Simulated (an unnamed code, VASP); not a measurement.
# Two plane-wave programs on CsCdCl3

```
Cs Cd Cl
1.0
     5.11217    0.00000    0.00000
     0.00000    5.11217    0.00000
     0.00000    0.00000    4.90769
Cs Cd Cl
1 1 3
Direct
  0.00000 0.00000 0.00000
  0.50000 0.50000 0.50000
  0.00000 0.50000 0.50000
  0.50000 0.00000 0.50000
  0.50000 0.50000 0.00000
```

Change from the starting cell: strain along c alone, the other axes held, atoms relaxed: -4.0 %.

Alike in both runs: task single point; functional LDA; k mesh 6 × 6 × 6; occupations gaussian, width 0.02 eV; no spin polarisation.

|  | VASP | unnamed code |
| --- | --- | --- |
| version | VASP 6.6.1 | unnamed code |
| potentials or method | VASP PAW LDA potentials, release 64 (Cs_sv, Cd, Cl) | scalar-relativistic, plane waves, PAW |
| plane-wave cutoff (eV) | 520 | 420 |
| valence electrons in the cell | 42 | 50 |

|  | VASP | unnamed code | unnamed code less VASP |
| --- | --- | --- | --- |
| gap on the k mesh at the Fermi level (eV) | 1.58 | 1.55 | -0.030 |
| least direct gap on the mesh (eV) | 2.53 | 2.51 | -0.022 |
| pressure (GPa) | 2.4 | 2.1 | -0.34 |
| traceless stress, the component that is largest in VASP (GPa) | 1.89 | 1.80 | -0.091 |

LDA's correlation is that of Perdew and Zunger in VASP and of Perdew and Wang (1992) in the unnamed code. VASP's potentials hold 42 valence electrons a cell and the unnamed code's 50, so a difference there can come from the potentials and not from the codes.

Spin-orbit coupling is off throughout.

How long it took:

- unnamed code: 9.7 s of wall time on 1 thread of an Arm Neoverse V2, started by `dft run input.yaml --threads 1 --pin off --max-ram 2560MiB --backend cpu --events-out ev --progress --plain --runs-dir out`.

Each run was timed once on a shared host, so it is rough. A time includes anything else that the run computed. The unnamed code was a development build.
